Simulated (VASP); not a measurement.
A run of VASP 6.6.1 is set up as follows.

Contents of INCAR:

```
  PREC = Accurate
  ENCUT = 600
  EDIFF = 1E-6
  ISMEAR = 0
  SIGMA = 0.01
  LREAL = F
  LASPH = T
  NELM = 120
  ALGO = Normal
  ISIF = 2
  LWAVE = F
  LCHARG = F
  GGA = PE
  IVDW = 12
  NBANDS = 11
  GGA_COMPAT = F
```

KPOINTS

```
regular mesh
0
Gamma
  8 8 8
```

Contents of POSCAR:

```
MgO
1.0
    0.0000000000      2.0727558066      2.0727558066
    2.0727558066      0.0000000000      2.0727558066
    2.0727558066      2.0727558066      0.0000000000
Mg O
1 1
Direct
    0.0000000000      0.0000000000      0.0000000000
    0.5000000000      0.5000000000      0.5000000000
```

Potentials or basis: VASP PAW PBE potentials, release 64 (Mg, O).

The run is started by

```sh
$ cat potpaw_PBE.64/Mg/POTCAR potpaw_PBE.64/O/POTCAR > POTCAR
$ mpirun -np 1 vasp_std > vasp.out
```

Problem. Predict the band gap on the k mesh.

Solution. 5.21 eV.

Problem. Predict the dispersion energy per atom.

Solution. -0.308 eV.

Problem. Estimate the pressure.

Solution. 6.8 GPa.

Caveat: three body term missing; the cell stands under pressure.

Cost: a run of the PBE+D3(BJ) single point behind this (2 atoms in its input) took 4.5 s on one MPI rank of Intel Xeon 8481C. The host was shared with other jobs, which can slow a run.
